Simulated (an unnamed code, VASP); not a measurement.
## NaH: VASP beside the unnamed code

```
Na H
1.0
     3.39002    0.00000    0.00000
    -1.69501    2.93584    0.00000
     0.00000    0.00000   17.07478
Na H
6 6
Direct
  0.00000 0.00000 0.00000
  0.33333 0.66667 0.16825
  0.66667 0.33333 0.33175
  0.00000 0.00000 0.50000
  0.66667 0.33333 0.66825
  0.33333 0.66667 0.83175
  0.66667 0.33333 0.08644
  0.00000 0.00000 0.25000
  0.33333 0.66667 0.41356
  0.33333 0.66667 0.58644
  0.00000 0.00000 0.75000
  0.66667 0.33333 0.91356
```

Alike in both runs: functional PBE; k mesh 9 × 9 × 2; occupations gaussian, width 0.02 eV; no spin polarisation.

The unnamed code relaxed the structure, and its values are those at the end. VASP's run is a single point on that final structure, the one shown.

|  | VASP | unnamed code |
| --- | --- | --- |
| version | VASP 6.6.1 | unnamed code |
| potentials or method | VASP PAW PBE potentials, release 64 (Na_pv, H) | scalar-relativistic, plane waves, PAW |
| plane-wave cutoff (eV) | 520 | 420 |
| valence electrons in the cell | 48 | 60 |

```csv
,VASP,unnamed code,unnamed code less VASP
gap on the k mesh at the Fermi level (eV),3.37,3.37,+0.003
least direct gap on the mesh (eV),3.59,3.59,0.000
pressure (GPa),0.0,0.0,+0.03
```

The functional is the same, so the differences come from potentials, cutoffs and numerics. VASP's potentials hold 48 valence electrons a cell and the unnamed code's 60, so a difference there can come from the potentials and not from the codes.

Run times:

|  | VASP | unnamed code |
| --- | --- | --- |
| wall time | not given | 37 s |
| run on | 1 core | 1 thread |
| processor | AMD EPYC 9R45 (Zen 5) | Arm Neoverse V1 |
| launch command | `mpirun -np 1 vasp_std > vasp.out` | `dft run input.yaml --threads 1 --pin off --max-ram 2560MiB --backend cpu --events-out ev --progress --plain --runs-dir out` |

Each time is that of a single run on a host shared with other jobs, which can slow it. The unnamed code's time covers its whole relaxation, of 5 steps. The unnamed code was a development build.
